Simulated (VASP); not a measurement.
# PbS (Fm-3m) in VASP: further runs

The runs below take PbS through relaxation of cell and atoms, single point, with r2SCAN+rVV10, PBE, r2SCAN.

Everything below comes from runs of VASP 6.6.1. Logs are shortened: lines on timing, memory, paths and dates and some standing lists are left out, and cuts for length are marked.

### Step 1. The cell of the first run

Symmetry: Fm-3m, No. 225, cubic system. Conventional cell: a = 5.931 Å, b = 5.931 Å, c = 5.931 Å, α = 90.00°, β = 90.00°, γ = 90.00°. Pb (site symmetry m-3m) has 6 S at 2.97 Å within 3.9 Å. Within 3.9 Å of S (site symmetry m-3m) lie 6 Pb at 2.97 Å.

### Step 2. Relaxation of cell and atoms, r2SCAN+rVV10

File POSCAR:

```
PbS
1.0
    0.0000000000      2.9657500000      2.9657500000
    2.9657500000      0.0000000000      2.9657500000
    2.9657500000      2.9657500000      0.0000000000
Pb S
1 1
Direct
    0.0000000000      0.0000000000      0.0000000000
    0.5000000000      0.5000000000      0.5000000000
```

File INCAR.step1:

```
PREC = Accurate ; ENCUT = 550
ISMEAR = 1 ; SIGMA = 0.02
LREAL = False ; LASPH = True
NELM = 120 ; GGA = PE
ALGO = Normal ; EDIFF = 1E-5
LWAVE = True ; LCHARG = False
GGA_COMPAT = False ; IBRION = 2
ISIF = 3 ; EDIFFG = -0.005
NELMIN = 4 ; NSW = 100
```

File INCAR.step2:

```
PREC = Accurate ; ENCUT = 550
EDIFF = 1E-7 ; ISMEAR = 1
SIGMA = 0.02 ; LREAL = False
LASPH = True ; NELM = 120
ALGO = Normal ; ISIF = 3
LWAVE = False ; LCHARG = False
METAGGA = R2SCAN ; LMIXTAU = True
LUSE_VDW = True ; IVDW_NL = 2
BPARAM = 11.95 ; CPARAM = 0.0093
IBRION = 2 ; NSW = 80
EDIFFG = -0.01 ; ISTART = 1
GGA_COMPAT = False ; NELMIN = 4
```

File KPOINTS:

```
regular mesh
0
Gamma
  6 6 6
```

Potentials or basis: VASP PAW PBE potentials, release 64 (Pb_d, S).

On the command line:

```
cat potpaw_PBE.64/Pb_d/POTCAR potpaw_PBE.64/S/POTCAR > POTCAR
cp INCAR.step1 INCAR
mpirun -np 1 vasp_std > vasp.out
cp INCAR.step2 INCAR
mpirun -np 1 vasp_std > vasp.out
```

OUTCAR:

```text
PREC = Accurate
   ENCUT = 550
   EDIFF = 1E-7
   ISMEAR = 1
   LREAL = False
   LASPH = True
   NELM = 120
   ISIF = 3
   METAGGA = R2SCAN
   IVDW_NL = 2
   BPARAM = 11.95
   IBRION = 2
   NSW = 80
   EDIFFG = -0.01
   ISTART = 1
   NELMIN = 4

 ion  position               nearest neighbor table
   1  0.000  0.000  0.000-   2 2.97   2 2.97   2 2.97   2 2.97   2 2.97   2 2.97
   2  0.500  0.500  0.500-   1 2.97   1 2.97   1 2.97   1 2.97   1 2.97   1 2.97

  LATTYP: Found a face centered cubic cell.
 ALAT       =     5.9315000000

  Lattice vectors:

 A1 = (   0.0000000000,   2.9657500000,   2.9657500000)
 A2 = (   2.9657500000,   0.0000000000,   2.9657500000)
 A3 = (   2.9657500000,   2.9657500000,   0.0000000000)

Analysis of symmetry for initial positions (statically):
=====================================================================
 Subroutine PRICEL returns:
 Original cell was already a primitive cell.

 Routine SETGRP: Setting up the symmetry group for a
 face centered cubic supercell.

 Subroutine GETGRP returns: Found 48 space group operations
 (whereof 48 operations were pure point group operations)
 out of a pool of 48 trial point group operations.

The static configuration has the point symmetry O_h .

Analysis of symmetry for dynamics (positions and initial velocities):
=====================================================================
 Subroutine PRICEL returns:
 Original cell was already a primitive cell.

 Routine SETGRP: Setting up the symmetry group for a
 face centered cubic supercell.

 Subroutine GETGRP returns: Found 48 space group operations
 (whereof 48 operations were pure point group operations)
 out of a pool of 48 trial point group operations.

The dynamic configuration has the point symmetry O_h .

 Subroutine INISYM returns: Found 48 space group operations
 (whereof 48 operations are pure point group operations),
 and found     1 'primitive' translations

----------------------------------------------------------------------------------------

                                     Primitive cell

  volume of cell :      52.1715

  direct lattice vectors                    reciprocal lattice vectors
     0.000000000  2.965750000  2.965750000    -0.168591419  0.168591419  0.168591419
     2.965750000  0.000000000  2.965750000     0.168591419 -0.168591419  0.168591419
     2.965750000  2.965750000  0.000000000     0.168591419  0.168591419 -0.168591419

  length of vectors
     4.194203873  4.194203873  4.194203873     0.292008903  0.292008903  0.292008903

  position of ions in fractional coordinates (direct lattice)
     0.000000000  0.000000000  0.000000000
     0.500000000  0.500000000  0.500000000

  ion indices of the primitive-cell ions
   primitive index   ion index
                 1           1
                 2           2

----------------------------------------------------------------------------------------

 KPOINTS: regular mesh

Automatic generation of k-mesh.
 Grid dimensions read from file:
 generate k-points for:    6    6    6

 Generating k-lattice:

  Cartesian coordinates                     Fractional coordinates (reciprocal lattice)
    -0.028098570  0.028098570  0.028098570     0.166666667  0.000000000  0.000000000
     0.028098570 -0.028098570  0.028098570     0.000000000  0.166666667  0.000000000
     0.028098570  0.028098570 -0.028098570     0.000000000  0.000000000  0.166666667

  Length of vectors
     0.048668150  0.048668150  0.048668150

  Shift w.r.t. Gamma in fractional coordinates (k-lattice)
     0.000000000  0.000000000  0.000000000

 Subroutine IBZKPT returns following result:
 ===========================================

 Found     16 irreducible k-points:

 Following reciprocal coordinates:
            Coordinates               Weight
  0.000000  0.000000  0.000000      1.000000
  0.166667  0.000000  0.000000      8.000000
  0.333333  0.000000  0.000000      8.000000
  0.500000  0.000000  0.000000      4.000000
  0.166667  0.166667  0.000000      6.000000
  0.333333  0.166667  0.000000     24.000000
[... 8 lines left out ...]
 -0.333333  0.333333  0.166667     24.000000
 -0.333333  0.500000  0.166667     12.000000
   k-points           NKPTS =     16   k-points in BZ     NKDIM =     16   number of bands    NBANDS=     14
   number of dos      NEDOS =    301   number of ions     NIONS =      2
   total plane-waves  NPLWV =  32768
   dimension x,y,z NGX =    32 NGY =   32 NGZ =   32
   dimension x,y,z NGXF=    64 NGYF=   64 NGZF=   64
   ions per type =               1   1
   NGX,Y,Z   is equivalent  to a cutoff of  12.68, 12.68, 12.68 a.u.
   NGXF,Y,Z  is equivalent  to a cutoff of  25.37, 25.37, 25.37 a.u.
 SYSTEM =  unknown system
   PREC   = accura    normal or accurate (medium, high low for compatibility)
   ISTART =      1    job   : 0-new  1-cont  2-samecut
   ICHARG =      0    charge: 1-file 2-atom 10-const
   ISPIN  =      1    spin polarized calculation?
   LNONCOLLINEAR =      F non collinear calculations
   LSORBIT =      F    spin-orbit coupling
   LASPH  =      T    aspherical Exc in radial PAW
   ENCUT  =  550.0 eV  40.42 Ry    6.36 a.u.   8.02  8.02  8.02*2*pi/ulx,y,z
   NELM   =    120;   NELMIN=  4; NELMDL=  0     # of ELM steps
   EDIFF  = 0.1E-06   stopping-criterion for ELM
   LREAL  =      F    real-space projection
   EDIFFG = -.1E-01   stopping-criterion for IOM
   NSW    =     80    number of steps for IOM
   IBRION =      2    ionic relax: 0-MD 1-quasi-New 2-CG
   NFREE  =      1    steps in history (QN), initial steepest desc. (CG)
   ISIF   =      3    stress and relaxation
   ISYM   =      2    0-nonsym 1-usesym 2-fastsym
   POTIM  = 0.5000    time-step for ionic-motion
   TEBEG  =    0.0;   TEEND  =   0.0 temperature during run
   PSTRESS=    0.0 pullay stress
   NELECT =      20.0000    total number of electrons
   NUPDOWN=      -1.0000    fix difference up-down
   EMIN   =  10.00;   EMAX   =-10.00  energy-range for DOS
   EFERMI =   0.00;   METHOD = LEGACY
   ISMEAR =     1;   SIGMA  =   0.02  broadening in eV -4-tet -1-fermi 0-gaus
   EFERMI_NEDOS =   21; number of points for ismear=-14 and -15
   IALGO  =     38    algorithm
   IMIX   =      4    mixing-type and parameters
     AMIX     =   0.40;   BMIX     =  1.00
     AMIX_MAG =   1.60;   BMIX_MAG =  1.00
  volume/ion in A,a.u.               =      26.09       176.04
  Fermi-wavevector in a.u.,A,eV,Ry     =   1.189251  2.247359 19.242973  1.414319
  Thomas-Fermi vector in A             =   2.325363
   LORBIT       =      0    0 simple, 1 ext, 2 COOP (PROOUT), +10 PAW based schemes
   METAGGA = R2SCAN    functional components
   LHFCALC =     F    Hartree Fock is set to
   AEXX    =    0.0000 exact exchange contribution
   IVDW_NL    =     2    kernel type
   BPARAM     =11.9500
   IVDW    =     0    specifies the selected vdW correction
   LEPSILON=     F    determine dielectric tensor
   LRPA    =     F    only Hartree local field effects (RPA)
 conjugate gradient relaxation of ions
 non-spin polarized calculation
 Methfessel and Paxton  Order N= 1 SIGMA  =   0.02
  energy-cutoff  :      550.00
  volume of cell :       52.17
 maximum number of plane-waves:      1544
   NGX = 17   NGY = 17   NGZ = 17

--------------------------------------- Ionic step        1  -------------------------------------------

 number of electron      19.9999998 magnetization

 Free energy of the ion-electron system (eV)
  ---------------------------------------------------
  ext. energy  EPLUGINS =         0.00000000
  ---------------------------------------------------
  free energy    TOTEN  =       -65.10716700 eV

  energy without entropy =      -65.10718847  energy(sigma->0) =      -65.10717416

------------------------ aborting loop because EDIFF is reached ----------------------------------------

  FORCE on cell =-STRESS in cart. coord.  units (eV):
  Direction    XX          YY          ZZ          XY          YZ          ZX
  --------------------------------------------------------------------------------------
  -------------------------------------------------------------------------------------
  Total        0.1392105      0.1392105      0.1392105      0.0000000      0.0000000     -0.0000000
  in kB        4.2751276      4.2751276      4.2751276      0.0000000      0.0000000     -0.0000000
  external PRESSURE =       4.2751276 kB  Pullay stress =       0.0000000 kB

 VOLUME and BASIS-vectors are now :
 -----------------------------------------------------------------------------
  energy-cutoff  :      550.00
  volume of cell :       52.17
      direct lattice vectors                 reciprocal lattice vectors
     0.000000000  2.965750000  2.965750000    -0.168591419  0.168591419  0.168591419
     2.965750000  0.000000000  2.965750000     0.168591419 -0.168591419  0.168591419
     2.965750000  2.965750000  0.000000000     0.168591419  0.168591419 -0.168591419
[... 37 lines left out ...]
 POSITION                                       TOTAL-FORCE (eV/Angst)
 -----------------------------------------------------------------------------------
      2.97571      5.95142      2.97571         0.000000      0.000000     -0.000000
      2.97571      2.97571      2.97571        -0.000000     -0.000000      0.000000
 -----------------------------------------------------------------------------------
    total drift:                               -0.000000     -0.000000     -0.000000

  FREE ENERGIE OF THE ION-ELECTRON SYSTEM (eV)
  ---------------------------------------------------
  free  energy   TOTEN  =       -65.1075366031 eV

  energy  without entropy=      -65.1075580768  energy(sigma->0) =      -65.10754376

--------------------------------------- Ionic step        3  -------------------------------------------

 number of electron      19.9999999 magnetization

 Free energy of the ion-electron system (eV)
  ---------------------------------------------------
  ext. energy  EPLUGINS =         0.00000000
  ---------------------------------------------------
  free energy    TOTEN  =       -65.10763820 eV

  energy without entropy =      -65.10765967  energy(sigma->0) =      -65.10764536

 E-fermi :   5.6133     XC(G=0): -10.2746

 val. band max:        5.5964533333   @ k =   0.5000   0.0000   0.0000
 cond. band min:       6.1993443876   @ k =   0.5000   0.0000   0.0000
 fundamental gap:      0.6028910544
 Fermi energy:         5.6132909776

 k-point     1 :       0.0000    0.0000    0.0000
  band No.  band energies     occupation
      1     -11.8107      2.00000
      2     -11.8107      2.00000
      3     -11.8107      2.00000
      4     -11.7954      2.00000
      5     -11.7954      2.00000
      6      -8.5640      2.00000
      7      -0.5151      2.00000
      8       3.2953      2.00000
      9       3.2953      2.00000
     10       3.2953      2.00000
     11      11.1273      0.00000
     12      11.1273      0.00000
     13      11.1273      0.00000
     14      12.7088      0.00000

 k-point     2 :       0.1667    0.0000    0.0000
  band No.  band energies     occupation
      1     -11.8096      2.00000
      2     -11.8090      2.00000
      3     -11.8090      2.00000
      4     -11.7941      2.00000
      5     -11.7941      2.00000
      6      -8.3280      2.00000
      7      -1.3286      2.00000
      8       3.3715      2.00000
      9       3.3715      2.00000
     10       3.9123      2.00000
[... 262 lines left out ...]
 POSITION                                       TOTAL-FORCE (eV/Angst)
 -----------------------------------------------------------------------------------
      0.00000      0.00000      0.00000         0.000000     -0.000000      0.000000
      2.97252      2.97252      2.97252         0.000000      0.000000     -0.000000
 -----------------------------------------------------------------------------------
    total drift:                                0.000000     -0.000000     -0.000000

  FREE ENERGIE OF THE ION-ELECTRON SYSTEM (eV)
  ---------------------------------------------------
  free  energy   TOTEN  =       -65.1076382001 eV

  energy  without entropy=      -65.1076596739  energy(sigma->0) =      -65.10764536

 reached required accuracy - stopping structural energy minimisation
```

It took 7 min on 1 thread of Intel Xeon 8481C, shared host; peak memory 0.33 GiB.

Results:

| Property | Result |
| --- | --- |
| Free energy | -65.1076 eV |
| Relaxed volume | 26.26 Å³/atom |
| Relaxed cell | a = 4.204 Å, b = 4.204 Å, c = 4.204 Å, α = 60.00°, β = 60.00°, γ = 60.00° |
| Space group after relaxing (to 0.1 Å) | Fm-3m (No. 225) |
| Energy gained by relaxing | 0.2 meV/atom |
| Ionic steps | 3 |
| Pressure after relaxing | 0.0 GPa |
| Band gap on the k mesh | 0.60 eV |

Step by step:
| step | energy change (eV) | largest force (eV/Å) | pressure (GPa) | volume (Å³) |
| --- | --- | --- | --- | --- |
| 1 | 0.0000 | 0.0000 | 0.43 | 52.17 |
| 2 | -0.0004 | 0.0000 | -0.19 | 52.70 |
| 3 | -0.0005 | 0.0000 | 0.01 | 52.53 |

Final structure:
```xyz
2
Lattice="0.0000 2.9725 2.9725 2.9725 0.0000 2.9725 2.9725 2.9725 0.0000" Properties=species:S:1:pos:R:3 pbc="T T T"
Pb    0.0000    0.0000    0.0000
S     2.9725    2.9725    2.9725
```

Levels at points of the mesh, in eV from the valence-band top:
| k point | band 6 | band 7 | band 8 | band 9 | band 10 | band 11 | band 12 | band 13 | band 14 |
| --- | --- | --- | --- | --- | --- | --- | --- | --- | --- |
| (0.00, 0.00, 0.00) | -14.16 | -6.11 | -2.30 | -2.30 | -2.30 | 5.53 | 5.53 | 5.53 | 7.11 |
| (0.50, 0.00, 0.00) | -12.92 | -9.07 | -1.90 | -1.90 | 0.00 | 0.60 | 2.18 | 2.18 | 9.08 |
| (0.50, 0.50, 0.00) | -12.46 | -7.34 | -5.35 | -3.58 | -3.58 | 4.11 | 5.96 | 6.06 | 6.06 |

Caveat: the PAW data sets were made with another functional, which shifts forces and pressure a little; spin-orbit coupling is left out, which moves the levels of the heavy elements. Zero-point motion and thermal expansion aren't in these numbers.

### Step 3. Relaxation of cell and atoms, PBE

File INCAR:

```
SYSTEM = PbS
ALGO = Normal ; EDIFF = 1E-7
EDIFFG = -0.01 ; ENCUT = 500
GGA = PE ; GGA_COMPAT = .False.
IBRION = 2 ; ISIF = 3
ISMEAR = 1 ; LASPH = .True.
LCHARG = .False. ; LREAL = .False.
LWAVE = .False. ; NELM = 120
NELMIN = 4 ; NSW = 80
PREC = Accurate ; SIGMA = 0.02
```

File KPOINTS:

```
k-points
0
Gamma
  6 6 6
  0 0 0
```

POSCAR is that of step 2.

Potentials or basis: VASP PAW PBE potentials, release 64 (Pb_d, S).

On the command line:

```
cat potpaw_PBE.64/Pb_d/POTCAR potpaw_PBE.64/S/POTCAR > POTCAR
mpirun -np 1 vasp_std > vasp.out
```

It took 22 s on 1 thread of Intel Xeon 8481C, shared host; peak memory 0.19 GiB.

Results (log left out):

```
Free energy                           : -8.7703 eV
Relaxed volume                        : 27.07 Å³/atom
Relaxed cell                          : a = 4.247 Å, b = 4.247 Å, c = 4.247 Å, α = 60.00°, β = 60.00°, γ = 60.00°
Space group after relaxing (to 0.1 Å) : Fm-3m (No. 225)
Energy gained by relaxing             : 6.4 meV/atom
Ionic steps                           : 3
Pressure after relaxing               : 0.0 GPa
Band gap on the k mesh                : 0.49 eV
```

The path:
```
step  energy change (eV)  largest force (eV/Å)  pressure (GPa)  volume (Å³)
   1              0.0000                0.0000            2.14        52.17
   2             -0.0113                0.0000           -0.65        54.85
   3             -0.0128                0.0000            0.01        54.15
```

Final structure:
```
Pb S
1.0
     0.00000    3.00277    3.00277
     3.00277    0.00000    3.00277
     3.00277    3.00277    0.00000
Pb S
1 1
Cartesian
  0.0000 0.0000 0.0000
  3.0028 3.0028 3.0028
```

Levels at points of the mesh, in eV from the valence-band top:
| k point | band 7 | band 8 | band 9 | band 10 | band 11 | band 12 | band 13 | band 14 |
| --- | --- | --- | --- | --- | --- | --- | --- | --- |
| (0.00, 0.00, 0.00) | -6.06 | -1.95 | -1.95 | -1.95 | 5.14 | 5.14 | 5.14 | 6.86 |
| (0.50, 0.00, 0.00) | -8.60 | -1.59 | -1.59 | 0.00 | 0.49 | 2.08 | 2.08 | 8.65 |
| (0.50, 0.50, 0.00) | -7.11 | -4.84 | -3.16 | -3.16 | 4.06 | 5.49 | 5.58 | 5.58 |

Caveat: spin-orbit coupling is left out, which moves the levels of the heavy elements. Zero-point motion and thermal expansion aren't in these numbers.

### Step 4. Single point, r2SCAN

This run uses another cell than the first one, of 26.66 Å³/atom.

File POSCAR:

```
PbS
1.0
    0.0000000000      2.9874183546      2.9874183546
    2.9874183546      0.0000000000      2.9874183546
    2.9874183546      2.9874183546      0.0000000000
Pb S
1 1
Direct
    0.0000000000      0.0000000000      0.0000000000
    0.5000000000      0.5000000000      0.5000000000
```

File INCAR.step1:

```
  ALGO = Normal
  EDIFF = 1E-5
  ENCUT = 550
  GGA = PE
  GGA_COMPAT = False
  ISMEAR = 1
  LASPH = True
  LCHARG = False
  LREAL = False
  LWAVE = True
  NBANDS = 17
  NELM = 120
  PREC = Accurate
  SIGMA = 0.02
```

File INCAR.step2:

```
  ALGO = Normal
  EDIFF = 1E-6
  ENCUT = 550
  GGA_COMPAT = False
  ISIF = 2
  ISMEAR = 1
  ISTART = 1
  LASPH = True
  LCHARG = False
  LMIXTAU = True
  LREAL = False
  LWAVE = False
  METAGGA = R2SCAN
  NBANDS = 17
  NELM = 120
  PREC = Accurate
  SIGMA = 0.02
```

File KPOINTS:

```
k-points
0
Gamma
  6 6 6
```

On the command line:

```
cat potpaw_PBE.64/Pb_d/POTCAR potpaw_PBE.64/S/POTCAR > POTCAR
cp INCAR.step1 INCAR
mpirun -np 1 vasp_std > vasp.out
cp INCAR.step2 INCAR
mpirun -np 1 vasp_std > vasp.out
```

Wall time 49 s (1 thread of Intel Xeon 8481C, shared host); peak memory 0.19 GiB.

The run converged. Its results:

| Property | Result |
| --- | --- |
| Free energy | -65.6132 eV |
| Pressure | 0.0 GPa |
| Band gap on the k mesh | 0.70 eV |

Levels at points of the mesh, in eV from the valence-band top:
```tsv
k point	band 6	band 7	band 8	band 9	band 10	band 11	band 12	band 13	band 14	band 15
(0.00, 0.00, 0.00)	-13.99	-6.13	-2.20	-2.20	-2.20	5.51	5.51	5.51	7.21	7.21
(0.50, 0.00, 0.00)	-12.80	-8.96	-1.81	-1.81	0.00	0.70	2.25	2.25	9.16	10.68
(0.50, 0.50, 0.00)	-12.37	-7.31	-5.17	-3.45	-3.45	4.26	5.95	6.02	6.02	11.71
```

Caveat: the PAW data sets were made with another functional, which shifts forces and pressure a little; spin-orbit coupling is left out, which moves the levels of the heavy elements.

### Step 5. The runs side by side

```tsv
task	level	cell	cutoff (eV)	gap on the mesh (eV)	pressure (GPa)	relaxed volume (Å³/atom)
relaxation of cell and atoms	r2SCAN+rVV10	relaxed from a = 4.194 Å, angles 60.0°, 2 atoms	550	0.60	0.0	26.26
relaxation of cell and atoms	PBE	relaxed from a = 4.194 Å, angles 60.0°, 2 atoms	500	0.49	0.0	27.07
single point	r2SCAN	a = 4.225 Å, angles 60.0°, 2 atoms	550	0.70	0.0	-
```

Alike in all rows: potentials or basis VASP PAW PBE potentials, release 64 (Pb_d, S); no spin polarisation; k mesh 6 × 6 × 6; smearing methfessel-paxton 0.02 eV.

Caveats: spin-orbit coupling is left out, which moves the levels of the heavy elements; the PAW data sets were made with another functional, which shifts forces and pressure a little (at least some runs).

Absolute energies hang on the potentials; compare differences alone.
